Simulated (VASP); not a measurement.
A run of VASP 6.6.1 is set up as follows.

INCAR

```
ALGO = Normal ; EDIFF = 1E-6
ENCUT = 520 ; GGA = CA
GGA_COMPAT = F ; ISIF = 2
ISMEAR = 0 ; LASPH = T
LCHARG = T ; LMAXMIX = 6
LORBIT = 11 ; LORBMOM = T
LREAL = F ; LSORBIT = T
LVHAR = T ; LWAVE = F
MAGMOM = 0 0 0 0 0 0 ; NBANDS = 51
NELM = 150 ; PREC = Accurate
SIGMA = 0.05
```

File KPOINTS:

```
k-points
0
Gamma
  8 8 8
```

Contents of POSCAR:

```
YbBi
1.0
    3.8418803815      0.0000000000      0.0000000000
    0.0000000000      3.8418803815      0.0000000000
    0.0000000000      0.0000000000      3.8418803815
Yb Bi
1 1
Direct
    0.0000000000      0.0000000000      0.0000000000
    0.5000000000      0.5000000000      0.5000000000
```

Potentials or basis: VASP PAW PBE potentials, release 64 (Yb, Bi_d).

Run with:

```console
$ cat potpaw_PBE.64/Yb/POTCAR potpaw_PBE.64/Bi_d/POTCAR > POTCAR
$ mpirun -np 1 vasp_ncl > vasp.out
```

**Question.** Estimate the net moment.

**Answer.** 0.00 μB per cell.

**Question.** Predict the pressure.

**Answer.** -2.4 GPa.

Moments on the atoms (μB; x, y, z):
```
Yb  0.00 0.00 0.00
Bi  0.00 0.00 0.00
```

Caveat: the PAW data sets were made with another functional, which shifts forces and pressure a little. The state reached can hang on the start; a lower one may exist.

Timing: the LDA single point with spin-orbit coupling behind this (2 atoms in its input) took 4.7 min on one MPI rank of AMD EPYC 9R45 (Zen 5). The host was shared with other jobs, which can slow a run.
